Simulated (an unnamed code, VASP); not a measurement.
One calculation of BaZrO3, two programs

File POSCAR:

```
BaZrO3
1.0
    4.3735691108      0.0000000000      0.0000000000
    0.0000000000      4.3735691108      0.0000000000
    0.0000000000      0.0000000000      4.1255295979
Ba Zr O
1 1 3
Direct
    0.0000000000      0.0000000000      0.0000000000
    0.5000000000      0.5000000000      0.5000000000
    0.5000000000      0.5000000000      0.0000000000
    0.5000000000      0.0000000000      0.5000000000
    0.0000000000      0.5000000000      0.5000000000
```

The input INCAR.step1:

```
  PREC = Accurate
  ENCUT = 520
  EDIFF = 1E-5
  ISMEAR = 0
  SIGMA = 0.01
  LREAL = False
  LASPH = True
  NELM = 60
  ALGO = Normal
  ISIF = 2
  LWAVE = True
  GGA = PE
  NBANDS = 28
  KPAR = 2
```

The input INCAR.step2:

```
  PREC = Accurate
  ENCUT = 520
  EDIFF = 1E-6
  ISMEAR = 0
  SIGMA = 0.01
  LREAL = False
  LASPH = True
  NELM = 60
  ALGO = Normal
  ISIF = 2
  LWAVE = False
  LCHARG = True
  GGA = PE
  LHFCALC = True
  HFSCREEN = 0.2079
  PRECFOCK = Fast
  LVHAR = True
  ISTART = 1
  NBANDS = 28
  KPAR = 2
```

Contents of KPOINTS:

```
Automatic mesh
0
Gamma
  4 4 4
```

Input for the unnamed code:

```yaml
crystal:
  lattice:
    - [4.3735691108, 0.0, 0.0]
    - [0.0, 4.3735691108, 0.0]
    - [0.0, 0.0, 4.1255295979]
  atoms:
    - { symbol: Ba, position: [0.0, 0.0, 0.0] }
    - { symbol: Zr, position: [0.5, 0.5, 0.5] }
    - { symbol: O, position: [0.5, 0.5, 0.0] }
    - { symbol: O, position: [0.5, 0.0, 0.5] }
    - { symbol: O, position: [0.0, 0.5, 0.5] }
kpoints:
  mp_grid: { grid: [4, 4, 4] }
  band_path:
    path: [[0.0, 0.0, 0.0], [0.0, 0.5, 0.0], [0.5, 0.5, 0.0], [0.5, 0.5, 0.5]]
    npoints: 1
hamiltonian:
  xc: hse06
scf:
  occupations: { method: fixed }
  n_extra_bands: 5
output:
  forces: true
  stress: true
  eigenvalues: true
```

Change from the starting cell: epitaxial_xy strain +4.0%.

Alike in both runs: task single point; functional HSE06; k mesh 4 × 4 × 4; no spin polarisation.

|  | VASP | unnamed code |
| --- | --- | --- |
| version | VASP 6.6.1 | unnamed code |
| potentials or method | VASP PAW PBE potentials, release 64 (Ba_sv, Zr_sv, O) | plane waves, PAW |
| plane-wave cutoff (eV) | 520 | 420 |
| occupations | gaussian, width 0.01 eV | fixed |
| valence electrons in the cell | 40 | 40 |

|  | VASP | unnamed code | unnamed code less VASP |
| --- | --- | --- | --- |
| gap on the k mesh at the Fermi level (eV) | 4.31 | 4.35 | +0.037 |
| pressure (GPa) | -8.2 | -9.0 | -0.78 |
| traceless stress, the component that is largest in VASP (GPa) | 7.62 | 7.45 | -0.172 |

The unnamed code's warnings: stress exchange threshold loose, stress scf threshold loose.

Spin-orbit coupling is off throughout.

Run times:

- unnamed code: 27 s of wall time on 1 NVIDIA H100 GPU, with 2 threads of an AMD EPYC 7R13 (Zen 3).

Each run was timed once on a host shared with other jobs, which can slow it. A run may also have computed things that aren't shown. The unnamed code was a development build.
